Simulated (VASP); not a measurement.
Here is a VASP 6.6.1 calculation.

The input POSCAR:

```
Cr
1.0
   -1.3851754667      1.3851754667      1.3851754667
    1.3851754667     -1.3851754667      1.3851754667
    1.3851754667      1.3851754667     -1.3851754667
Cr
1
Direct
    0.0000000000      0.0000000000      0.0000000000
```

The input INCAR.step1:

```
PREC = Accurate ; ENCUT = 550
ISMEAR = -1 ; SIGMA = 0.1
LREAL = False ; LASPH = True
NELM = 120 ; NBANDS = 12
GGA = PE ; ALGO = Normal
EDIFF = 1E-5 ; LWAVE = True
LCHARG = False ; GGA_COMPAT = False
```

File INCAR.step2:

```
PREC = Accurate ; ENCUT = 550
EDIFF = 1E-6 ; ISMEAR = -1
SIGMA = 0.1 ; LREAL = False
LASPH = True ; NELM = 120
ALGO = Normal ; ISIF = 2
LWAVE = False ; LCHARG = False
METAGGA = R2SCAN ; LMIXTAU = True
NBANDS = 12 ; ISTART = 1
GGA_COMPAT = False
```

File KPOINTS:

```
regular mesh
0
Gamma
  17 17 17
```

Potentials or basis: VASP PAW PBE potentials, release 64 (Cr_pv).

Launch:

```bash
$ cat potpaw_PBE.64/Cr_pv/POTCAR > POTCAR
$ cp INCAR.step1 INCAR
$ mpirun -np 1 vasp_std > vasp.out
$ cp INCAR.step2 INCAR
$ mpirun -np 1 vasp_std > vasp.out
```

Question: Predict the band gap on the k mesh.

Answer: Zero (band 6 reaches 14.85 eV, above the bottom of band 7 at 11.08 eV).

Question: What does it give for the pressure?

Answer: 20.8 GPa.

Caveat: the PAW data sets were made with another functional, which shifts forces and pressure a little; the run has no spin polarisation. Spin polarisation is off, so any magnetic state and its effect on volume and gap are missing.

Timing: the r2SCAN single point behind this took 86 s (wall time) on one MPI rank of Intel Xeon 8259CL. The host was shared, so the time is rough.
